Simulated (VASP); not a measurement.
Here is a VASP 6.6.1 calculation.

The input POSCAR:

```
Te
1.0
    3.0560539448      0.0000000000      0.0000000000
    0.0000000000      3.0560539448      0.0000000000
    0.0000000000      0.0000000000      3.0560539448
Te
1
Direct
    0.0000000000      0.0000000000      0.0000000000
```

File INCAR.step1:

```
SYSTEM = Te
PREC = Accurate ; ENCUT = 520
ISMEAR = -1 ; SIGMA = 0.1
LREAL = .False. ; LASPH = .True.
NELM = 100 ; NBANDS = 9
GGA = PE ; ALGO = Normal
EDIFF = 1E-4 ; LWAVE = .True.
LCHARG = .False.
```

The input INCAR.step2:

```
SYSTEM = Te
PREC = Accurate ; ENCUT = 520
EDIFF = 1E-6 ; ISMEAR = -1
SIGMA = 0.1 ; LREAL = .False.
LASPH = .True. ; NELM = 100
ALGO = Normal ; ISIF = 2
LWAVE = .False. ; LCHARG = .True.
METAGGA = R2SCAN ; LMIXTAU = .True.
LELF = .True. ; LVHAR = .True.
NBANDS = 9 ; ISTART = 1
```

The input KPOINTS:

```
Automatic mesh
0
Gamma
  11 11 11
  0 0 0
```

Potentials or basis: VASP PAW PBE potentials, release 64 (Te).

Run with:

```sh
$ cat potpaw_PBE.64/Te/POTCAR > POTCAR
$ cp INCAR.step1 INCAR
$ mpirun -np 1 vasp_std > vasp.out
$ cp INCAR.step2 INCAR
$ mpirun -np 1 vasp_std > vasp.out
```

Predict the pressure.

9.4 GPa.

Estimate the band gap on the k mesh.

zero (bands 3 and 4 overlap by 6.73 eV).

Caveat: the cell stands under pressure; the PAW data sets were made with another functional, which shifts forces and pressure a little; spin-orbit coupling is left out, which moves the levels of the heavy elements.

Cost: the r2SCAN single point behind this needed 33 s (wall time) on one MPI rank of AMD EPYC 7R13 (Zen 3). The host was shared with other jobs.
